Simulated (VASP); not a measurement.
# Rb2PbF6 (P1) in VASP: single point with PBE

Aim: the single point of Rb2PbF6 with PBE.

All numbers are computed with VASP 6.6.1; they aren't measurements. Logs are shortened: lines on timing, memory, paths and dates and some standing lists are left out, and cuts for length are marked.

### Step 1. The cell of the first run

The typed cell holds 9 atoms: a = 6.288 Å, b = 6.123 Å, c = 4.983 Å, α = 89.49°, β = 87.70°, γ = 56.89°.

### Step 2. Single point, PBE

INCAR reads:

```
  ALGO = Normal
  EDIFF = 1E-6
  ENCUT = 600
  GGA = PE
  GGA_COMPAT = False
  ISIF = 2
  ISMEAR = 0
  LASPH = True
  LCHARG = True
  LELF = True
  LREAL = False
  LVHAR = True
  LWAVE = False
  NBANDS = 47
  NELM = 120
  PREC = Accurate
  SIGMA = 0.2262
```

KPOINTS reads:

```
Automatic mesh
0
Gamma
  4 4 4
  0 0.5 0
```

POSCAR reads:

```
Rb2PbF6
1.0
    3.0388330000      5.5033550000      0.1257320000
   -2.8727110000      5.4074450000      0.0252320000
    0.0806770000      0.0699670000      4.9818620000
Pb Rb F
1 2 6
Direct
    0.9956940000      0.0047490000      0.4738620000
    0.6732740000      0.6605480000      0.1879200000
    0.3170070000      0.3505710000      0.7989920000
    0.1372650000      0.1878510000      0.2731850000
    0.6751030000      0.1590530000      0.2895580000
    0.1556700000      0.6857630000      0.2533670000
    0.3180030000      0.8259250000      0.7446270000
    0.8364340000      0.8590970000      0.7225400000
    0.8330360000      0.3112730000      0.7298150000
```

Potentials or basis: VASP PAW PBE potentials, release 64 (Pb_d, Rb_sv, F).

Launch:

```bash
$ cat potpaw_PBE.64/Pb_d/POTCAR potpaw_PBE.64/Rb_sv/POTCAR potpaw_PBE.64/F/POTCAR > POTCAR
$ mpirun -np 1 vasp_std > vasp.out
```

OUTCAR:

```text
EDIFF = 1E-6
   ENCUT = 600
   GGA = PE
   ISIF = 2
   ISMEAR = 0
   LASPH = True
   LREAL = False
   NELM = 120
   PREC = Accurate

 ion  position               nearest neighbor table
   1  0.996  0.005  0.474-   6 1.96   5 1.96   9 2.01   4 2.01   8 2.05   7 2.21   2 3.67   3 3.75
                             2 3.79   3 3.87   2 3.94   3 4.02   3 4.72   2 4.87   3 4.89
   2  0.673  0.661  0.188-   4 2.81   9 2.89   7 2.96   8 3.00   5 3.10   5 3.10   6 3.15   4 3.16
                             6 3.18   9 3.26   7 3.29   8 3.36   1 3.67   1 3.79   3 3.85   1 3.94
   3  0.317  0.351  0.799-   6 2.83   7 2.92   8 2.96   4 2.97   8 3.01   5 3.10   9 3.12   5 3.15
                             9 3.21   7 3.22   6 3.24   4 3.26   1 3.75   2 3.85   1 3.87   1 4.02
   4  0.137  0.188  0.273-   1 2.01   2 2.81   3 2.97   2 3.16   3 3.26
   5  0.675  0.159  0.290-   1 1.96   3 3.10   2 3.10   2 3.10   3 3.15
   6  0.156  0.686  0.253-   1 1.96   3 2.83   2 3.15   2 3.18   3 3.24
   7  0.318  0.826  0.745-   1 2.21   3 2.92   2 2.96   3 3.22   2 3.29
   8  0.836  0.859  0.723-   1 2.05   3 2.96   2 3.00   3 3.01   2 3.36
   9  0.833  0.311  0.730-   1 2.01   2 2.89   3 3.12   3 3.21   2 3.26

  LATTYP: Found a triclinic cell.
 ALAT       =     6.2878637703
 B/A-ratio  =     0.9738122947
 C/A-ratio  =     0.7924800248
 COS(alpha) =     0.0089238291
 COS(beta)  =     0.0401052588
 COS(gamma) =     0.5462744682

  Lattice vectors:

 A1 = (   3.0388330000,   5.5033550000,   0.1257320000)
 A2 = (  -2.8727110000,   5.4074450000,   0.0252320000)
 A3 = (   0.0806770000,   0.0699670000,   4.9818620000)

Analysis of symmetry for initial positions (statically):
=====================================================================
 Subroutine PRICEL returns:
 Original cell was already a primitive cell.

 Routine SETGRP: Setting up the symmetry group for a
 triclinic supercell.

 Subroutine GETGRP returns: Found  1 space group operations
 (whereof  1 operations were pure point group operations)
 out of a pool of  2 trial point group operations.

The static configuration has the point symmetry C_1 .

Analysis of symmetry for dynamics (positions and initial velocities):
=====================================================================
 Subroutine PRICEL returns:
 Original cell was already a primitive cell.

 Routine SETGRP: Setting up the symmetry group for a
 triclinic supercell.

[... 124 lines left out ...]
   ISIF   =      2    stress and relaxation
   ISYM   =      2    0-nonsym 1-usesym 2-fastsym
   POTIM  = 0.5000    time-step for ionic-motion
   TEBEG  =    0.0;   TEEND  =   0.0 temperature during run
   PSTRESS=    0.0 pullay stress
   NELECT =      74.0000    total number of electrons
   NUPDOWN=      -1.0000    fix difference up-down
   EMIN   =  10.00;   EMAX   =-10.00  energy-range for DOS
   EFERMI =   0.00;   METHOD = LEGACY
   ISMEAR =     0;   SIGMA  =   0.23  broadening in eV -4-tet -1-fermi 0-gaus
   EFERMI_NEDOS =   21; number of points for ismear=-14 and -15
   IALGO  =     38    algorithm
   IMIX   =      4    mixing-type and parameters
     AMIX     =   0.40;   BMIX     =  1.00
     AMIX_MAG =   1.60;   BMIX_MAG =  1.00
  volume/ion in A,a.u.               =      17.84       120.38
  Fermi-wavevector in a.u.,A,eV,Ry     =   1.264586  2.389721 21.758137  1.599178
  Thomas-Fermi vector in A             =   2.397884
   LORBIT       =      0    0 simple, 1 ext, 2 COOP (PROOUT), +10 PAW based schemes
   GGA     = PE    functional components
   LHFCALC =     F    Hartree Fock is set to
   AEXX    =    0.0000 exact exchange contribution
   IVDW    =     0    specifies the selected vdW correction
   LEPSILON=     F    determine dielectric tensor
   LRPA    =     F    only Hartree local field effects (RPA)
 non-spin polarized calculation
 Gauss-broadening in eV      SIGMA  =   0.23
  energy-cutoff  :      600.00
  volume of cell :      160.55
 maximum number of plane-waves:      5387
   NGX = 25   NGY = 25   NGZ = 19

 number of electron      73.9999996 magnetization

 Free energy of the ion-electron system (eV)
  ---------------------------------------------------
  ext. energy  EPLUGINS =         0.00000000
  ---------------------------------------------------
  free energy    TOTEN  =       -37.19378709 eV

  energy without entropy =      -37.19378709  energy(sigma->0) =      -37.19378709

 E-fermi :  -0.8451     XC(G=0):  -8.8013

 val. band max:       -1.8524509557   @ k =  -0.0000  -0.1250   0.2500
 cond. band min:       2.1154989259   @ k =   0.0000   0.1250   0.0000
 fundamental gap:      3.9679498816
 Fermi energy:        -0.8451483998

 k-point     1 :       0.0000    0.1250    0.0000
  band No.  band energies     occupation
      1     -24.5737      2.00000
      2     -24.3708      2.00000
      3     -22.8441      2.00000
      4     -22.5503      2.00000
      5     -22.4843      2.00000
      6     -21.9890      2.00000
[... 1189 lines left out ...]
     46       9.9214      0.00000
     47      10.0832      0.00000

 [... further k-points ...]

------------------------ aborting loop because EDIFF is reached ----------------------------------------

  FORCE on cell =-STRESS in cart. coord.  units (eV):
  Direction    XX          YY          ZZ          XY          YZ          ZX
  --------------------------------------------------------------------------------------
  -------------------------------------------------------------------------------------
  Total        9.4858181      7.4057039      5.6248803     -1.3340497     -0.3801658     -1.9840761
  in kB       94.6617096     73.9036517     56.1322998    -13.3128661     -3.7937838    -19.7996668
  external PRESSURE =      74.8992204 kB  Pullay stress =       0.0000000 kB

 VOLUME and BASIS-vectors are now :
 -----------------------------------------------------------------------------
  energy-cutoff  :      600.00
  volume of cell :      160.55
      direct lattice vectors                 reciprocal lattice vectors
     3.038833000  5.503355000  0.125732000     0.167781593  0.089152673 -0.003969171
    -2.872711000  5.407445000  0.025232000    -0.170713875  0.094231566  0.001441145
     0.080677000  0.069967000  4.981862000    -0.003369837 -0.002727292  0.200821036

 POSITION                                       TOTAL-FORCE (eV/Angst)
 -----------------------------------------------------------------------------------
      3.05034      5.53849      2.48603         1.456125      1.205662      2.763614
      0.16356      7.29029      1.03751        -0.281889      0.055673     -0.078612
      0.02070      3.69620      4.02917         0.209220     -0.061772     -0.043142
     -0.10048      1.79033      1.38297         0.151783      1.475649     -0.851253
      1.61797      4.59566      1.53143        -2.165305     -1.182737     -1.547496
     -1.47650      4.58266      1.29912         1.958841     -1.021320     -1.266400
     -1.34621      6.26833      3.77045        -0.251187     -0.058669     -0.694657
      0.13214      9.29927      3.72644         0.195572     -1.244622      0.754796
      1.69614      6.31875      3.74843        -1.273159      0.832135      0.963151
 -----------------------------------------------------------------------------------
    total drift:                                0.000128     -0.000993      0.000077

  FREE ENERGIE OF THE ION-ELECTRON SYSTEM (eV)
  ---------------------------------------------------
  free  energy   TOTEN  =       -37.1937870930 eV

  energy  without entropy=      -37.1937870929  energy(sigma->0) =      -37.19378709
```

stdout:

```text
POSCAR found type information on POSCAR PbRbF
 POSCAR found :  3 types and       9 ions
 scaLAPACK will be used
 LDA part: xc-table for (Slater+PW92), standard interpolation
 POSCAR, INCAR and KPOINTS ok, starting setup
 FFT: planning ... GRIDC
 FFT: planning ... GRID_SOFT
 FFT: planning ... GRID
 WAVECAR not read
 entering main loop
```

Wall time 4.5 min (1 thread of Intel Xeon (Emerald Rapids), shared host); peak memory 0.46 GiB.

Results:

- Free energy: -37.1938 eV
- Pressure: 7.5 GPa
- Largest force: 3.348 eV/Å
- Band gap on the k mesh: 3.97 eV

Forces in eV/Å, atoms in the order of the input:
```
Pb   1.456  1.206  2.764
Rb  -0.282  0.056 -0.079
Rb   0.209 -0.062 -0.043
F    0.152  1.476 -0.851
F   -2.165 -1.183 -1.547
F    1.959 -1.021 -1.266
F   -0.251 -0.059 -0.695
F    0.196 -1.245  0.755
F   -1.273  0.832  0.963
```

Stress tensor (GPa, compression positive):
```
 9.47 -1.33 -1.98
-1.33  7.39 -0.38
-1.98 -0.38  5.61
```

Levels at points of the mesh, in eV from the valence-band top:
| k point | band 33 | band 34 | band 35 | band 36 | band 37 | band 38 | band 39 | band 40 | band 41 | band 42 |
| --- | --- | --- | --- | --- | --- | --- | --- | --- | --- | --- |
| (0.00, 0.12, 0.00) | -0.52 | -0.40 | -0.35 | -0.12 | 0.00 | 3.97 | 8.66 | 9.48 | 9.67 | 9.99 |

Caveat: the cell stands under pressure; spin-orbit coupling is left out, which moves the levels of the heavy elements; a shifted mesh leaves out Γ, where band edges can lie; forces of over 1 eV/Å act on the atoms, so gaps and moduli don't describe the material at rest.
